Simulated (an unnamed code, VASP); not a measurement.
FeCo3 in VASP and in the unnamed code

```xyz
4
Lattice="3.5722 -0.0275 -0.0181 -0.0275 3.5689 -0.0233 -0.0181 -0.0233 3.5075" Properties=species:S:1:pos:R:3 pbc="T T T"
Fe    0.0931    0.1168   -0.1688
Co    1.6233    1.7316   -0.1997
Co    1.8128   -0.1956    1.8107
Co    0.0169    1.5863    1.7398
```

Change from the starting cell: kmesh displaced: [1, 1, 1] Gamma-centred.

Alike in both runs: task single point; functional PBEsol; k mesh 1 × 1 × 1; occupations gaussian, width 0.1 eV; collinear spin.

|  | VASP | unnamed code |
| --- | --- | --- |
| version | VASP 6.6.1 | unnamed code |
| potentials or method | VASP PAW PBE potentials, release 64 (Fe, Co), cutoff 520 eV | scalar-relativistic, plane waves, PAW |
| valence electrons in the cell | 35 | 67 |

```csv
,VASP,unnamed code,unnamed code less VASP
gap on the k mesh at the Fermi level (eV),0.55,0.57,+0.015
least direct gap on the mesh (eV),0.55,0.57,+0.015
pressure (GPa),14.6,15.0,+0.37
"traceless stress, the component that is largest in VASP (GPa)",19.80,19.77,-0.029
rms of the force components (eV/Å),1.452,1.453,+0.0012
net moment per atom (μB),1.75,1.75,0.000
size of the moment on the site where the two differ most (μB),1.59,1.73,+0.143
```

VASP's potentials were made for PBE, not for PBEsol. Site moments also hang on the region over which each program counts them. Atom by atom the forces differ by 0.016 eV/Å (rms over components). With one functional, cell and mesh, what is left measures potentials, basis and numerics. VASP's potentials hold 35 valence electrons a cell and the unnamed code's 67, so a difference there can come from the potentials and not from the codes. The unnamed code's warnings: stability check not made.

The k mesh is coarse, so the values compare programs but aren't converged.

How long it took:

- unnamed code: 2.1 s of wall time on 1 thread of an Intel Xeon 6975P-C (Granite Rapids), started by `dft run input.yaml --threads 1 --pin off --max-ram 2560MiB --backend cpu --events-out ev --progress --plain --runs-dir out`.

Each run was timed once on a shared host, so it is rough. A time includes anything else that the run computed. The unnamed code was a development build. These times show the scale of the cost.
